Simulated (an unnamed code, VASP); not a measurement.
Two plane-wave programs on CaF2

Contents of INCAR:

```
SYSTEM = CaF2
PREC = Accurate
ENCUT = 600
EDIFF = 1E-6
ISMEAR = 0
SIGMA = 0.05
LREAL = .False.
LASPH = .True.
NELM = 120
ALGO = Normal
ISIF = 2
LWAVE = .False.
LCHARG = .True.
GGA = PE
LELF = .True.
LVHAR = .True.
NBANDS = 19
GGA_COMPAT = .False.
```

The input KPOINTS:

```
Automatic mesh
0
Gamma
  8 8 8
  0 0 0
```

Contents of POSCAR:

```
CaF2
1.0
    0.0000000000      2.5127500000      2.5127500000
    2.5127500000      0.0000000000      2.5127500000
    2.5127500000      2.5127500000      0.0000000000
Ca F
1 2
Direct
    0.0000000000      0.0000000000      0.0000000000
    0.2500000000      0.2500000000      0.2500000000
    0.7500000000      0.7500000000      0.7500000000
```

Input for the unnamed code:

```yaml
crystal:
  lattice:
    - [0.0, 2.51275, 2.51275]
    - [2.51275, 0.0, 2.51275]
    - [2.51275, 2.51275, 0.0]
  atoms:
    - { symbol: Ca, position: [0.0, 0.0, 0.0] }
    - { symbol: F, position: [0.25, 0.25, 0.25] }
    - { symbol: F, position: [0.75, 0.75, 0.75] }
basis:
  ecutwfc: 420
kpoints:
  mp_grid: { grid: [8, 8, 8] }
hamiltonian:
  xc: pbe
scf:
  occupations: { method: gaussian, width: 0.05 }
output:
  forces: true
  stress: true
  eigenvalues: true
```

Change from the starting cell: strain -0.080 along x and y, -0.080 along z, atoms carried along.

Alike in both runs: task single point; functional PBE; k mesh 8 × 8 × 8; occupations gaussian, width 0.05 eV; no spin polarisation.

|  | VASP | unnamed code |
| --- | --- | --- |
| version | VASP 6.6.1 | unnamed code |
| potentials or method | VASP PAW PBE potentials, release 64 (Ca_sv, F), cutoff 600 eV | scalar-relativistic, plane waves, PAW |
| valence electrons in the cell | 24 | 24 |

|  | VASP | unnamed code | unnamed code less VASP |
| --- | --- | --- | --- |
| gap on the k mesh at the Fermi level (eV) | 8.77 | 8.79 | +0.017 |
| least direct gap on the mesh (eV) | 8.77 | 8.79 | +0.017 |
| pressure (GPa) | 41.0 | 39.8 | -1.18 |

Both programs put the cell under a high pressure, so it lies far from rest at this level. The functional is the same, so the differences come from potentials, cutoffs and numerics.

How long it took:

|  | unnamed code | VASP |
| --- | --- | --- |
| wall time | 1.4 s | not given |
| run on | 1 thread | 1 core |
| processor | not recorded | Intel Xeon 6455B |
| launch command | `dft run input.yaml --threads 1 --pin off --max-ram 1228MiB --backend cpu --events-out ev --progress --plain --runs-dir out` | `mpirun -np 1 vasp_std > vasp.out` |

Each time is that of a single run on a shared host, so it is rough. A run may also have computed things that aren't shown. The unnamed code was a development build.
